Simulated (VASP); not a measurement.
Ta2Ag:

```xyz
3
Lattice="0.0000 3.3003 3.3003 3.3003 0.0000 3.3003 3.3003 3.3003 0.0000" Properties=species:S:1:pos:R:3 pbc="T T T"
Ta    4.9505    4.9505    4.9505
Ta    1.6502    1.6502    1.6502
Ag    0.0000    0.0000    0.0000
```

The cell was generated, and may not be a known phase.

| Item | Value |
| --- | --- |
| Program | VASP 6.6.1 |
| Task | relaxation of cell and atoms |
| Functional | PBE |
| Potentials or basis | VASP PAW PBE potentials, release 64 (Ta_pv, Ag) |
| Cutoff | 500 eV |
| k mesh | 4 × 4 × 4 |
| Occupations | gaussian, width 0.1 eV |
| Spin | no spin polarisation |

At the start: pressure -15.8 GPa; volume 23.97 Å³/atom.

Q: How do energy, volume and symmetry change on relaxing?

A: Over 5 steps the energy falls by 187.2 meV/atom and the volume is 20.64 Å³/atom (-13.9 %); space group Fm-3m (No. 225, to 0.1 Å) before and after.

Step by step:
```
step  energy change (eV)  largest force (eV/Å)  pressure (GPa)  volume (Å³)
   1              0.0000                0.0000          -15.77        71.90
   2              1.0139                0.0000           51.21        50.03
   3             -0.5594                0.0000           -1.29        62.52
   4             -0.5614                0.0000           -0.33        62.11
   5             -0.5616                0.0000            0.13        61.93
```

Final structure:
```xyz
3
Lattice="0.0000 3.1401 3.1401 3.1401 0.0000 3.1401 3.1401 3.1401 0.0000" Properties=species:S:1:pos:R:3 pbc="T T T"
Ta    4.7102    4.7102    4.7102
Ta    1.5701    1.5701    1.5701
Ag    0.0000    0.0000    0.0000
```

Caveat: the k points lie up to 0.43 Å⁻¹ apart in the final cell, too coarse for converged energies and pressures of a metal.

Timing: the PBE cell relaxation behind this (3 atoms in its input) needed 72 s (wall time) on one MPI rank of Intel Xeon 8481C. Launch command: `mpirun -np 1 vasp_std > vasp.out`. The host was shared with other jobs, which can slow a run.
